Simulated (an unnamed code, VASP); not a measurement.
## KTaO3 in VASP and in the unnamed code

```
K Ta O
1.0
     4.02440    0.00000    0.00000
     0.00000    4.02440    0.00000
     0.00000    0.00000    4.02440
K Ta O
1 1 3
Direct
  0.00000 0.00000 0.00000
  0.50000 0.50000 0.50000
  0.00000 0.50000 0.50000
  0.50000 0.50000 0.00000
  0.50000 0.00000 0.50000
```

Alike in both runs: task single point; functional HSE06; k mesh 4 × 4 × 4; occupations gaussian, width 0.05 eV; no spin polarisation.

|  | VASP | unnamed code |
| --- | --- | --- |
| version | VASP 6.6.1 | unnamed code |
| potentials or method | VASP PAW PBE potentials, release 64 (K_sv, Ta_sv_GW, O) | scalar-relativistic, plane waves, PAW |
| plane-wave cutoff (eV) | 520 | 420 |
| valence electrons in the cell | 40 | 40 |

|  | VASP | unnamed code | unnamed code less VASP |
| --- | --- | --- | --- |
| gap on the k mesh at the Fermi level (eV) | 3.45 | 3.49 | +0.042 |
| least direct gap on the mesh (eV) | 4.12 | 4.15 | +0.035 |

With one functional, cell and mesh, what is left measures potentials, basis and numerics. The unnamed code's warnings: stress exchange threshold loose, stress scf threshold loose.

Spin-orbit coupling is off throughout.

Time and hardware:

- unnamed code: 10 s of wall time on 4 threads of an Arm Neoverse V2, started by `dft run input.yaml --threads 4 --pin off --max-ram 7168MiB --backend cpu --events-out ev --progress --plain --runs-dir out`.

Each run was timed once on a host shared with other jobs, which can slow it. A run may also have computed things that aren't shown. The unnamed code was a development build.
